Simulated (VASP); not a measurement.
Wanted: the native input for a VASP 6.6.1 run.

| Item | Value |
| --- | --- |
| Task | single point |
| Functional | PBE |
| Dispersion | D3(BJ) |
| Potentials or basis | VASP PAW PBE potentials, release 64 (H) |
| Cutoff | 400 eV |
| k mesh | 1 × 1 × 1 |
| Occupations | fermi-dirac, width 0.05 eV |
| Spin | no spin polarisation |
| Dipole correction | no |
| Further INCAR settings | ALGO = Normal; EDIFF = 1e-06; NBANDS = 30 |

The structure of H lies in POSCAR:

```
H
1.0
    7.1137870000      0.0000000000      0.0000000000
    0.0000000000      7.1137870000      0.0000000000
    0.0000000000      0.0000000000      7.1137870000
H
24
Direct
    0.1330233812      0.4741075323      0.5401623636
    0.1370015717      0.5238700568      0.6357373365
    0.8971030479      0.9810245935      0.1231833340
    0.9953348336      0.9827536304      0.0804915863
    0.5309830053      0.3912543347      0.6068075977
    0.5478516576      0.4870542230      0.5655637426
    0.9109494001      0.6634300408      0.9440822448
    0.9917783594      0.6695308701      0.8763264911
    0.9382906742      0.3438674787      0.3167230056
    0.8877128314      0.2427820794      0.3239624689
    0.0116534274      0.9327099617      0.5571715881
   -0.0720432029      0.9514482230      0.6258691749
    0.2025362862      0.2182241329     -0.0357474858
    0.1356661368      0.1464761315     -0.0892913999
    0.2708262139      0.5124415448      0.9177671471
    0.3606377306      0.4649984600      0.8917472508
    0.4812064235      0.9451084212      0.9379954727
    0.4211540211      0.8867007123      0.8763405483
    0.7466908975      0.3206309101      0.9723231803
    0.7525668115      0.3224442902      0.8673298765
    0.5992588758      0.7685920312      0.2649081284
    0.6417819370      0.7507112597      0.1746327238
    0.2987157192      0.3124777281      0.2783889931
    0.3720802998      0.3268020254      0.2038717212
```

The input as run:

INCAR

```
PREC     = Accurate       # precision mode
ENCUT    = 400            # plane-wave cutoff, eV
EDIFF    = 1E-6           # SCF threshold, eV
ISMEAR   = -1             # smearing method
SIGMA    = 0.05           # smearing width, eV
LREAL    = False          # projectors in reciprocal space
LASPH    = True           # aspherical terms in the spheres
NELM     = 120            # most SCF steps
ALGO     = Normal         # electronic algorithm
ISIF     = 2              # what is computed and relaxed
LWAVE    = False          # write WAVECAR
LCHARG   = False          # write CHGCAR
GGA      = PE             # functional
IVDW     = 12             # dispersion correction
NBANDS   = 30             # bands
GGA_COMPAT= False
```

KPOINTS

```
regular mesh
0
Gamma
  1 1 1
```

Potentials or basis: VASP PAW PBE potentials, release 64 (H).

Run with:

```console
$ cat potpaw_PBE.64/H/POTCAR > POTCAR
$ mpirun -np 1 vasp_gam > vasp.out
```

Results of the run:

```
Pressure                   : -0.6 GPa
Largest force              : 1.516 eV/Å
Dispersion energy per atom : -0.015 eV
```

Caveat: the k points lie up to 0.88 Å⁻¹ apart.

It took 34 s on 1 thread of Intel Xeon 8259CL (shared host), peak memory 0.32 GiB.
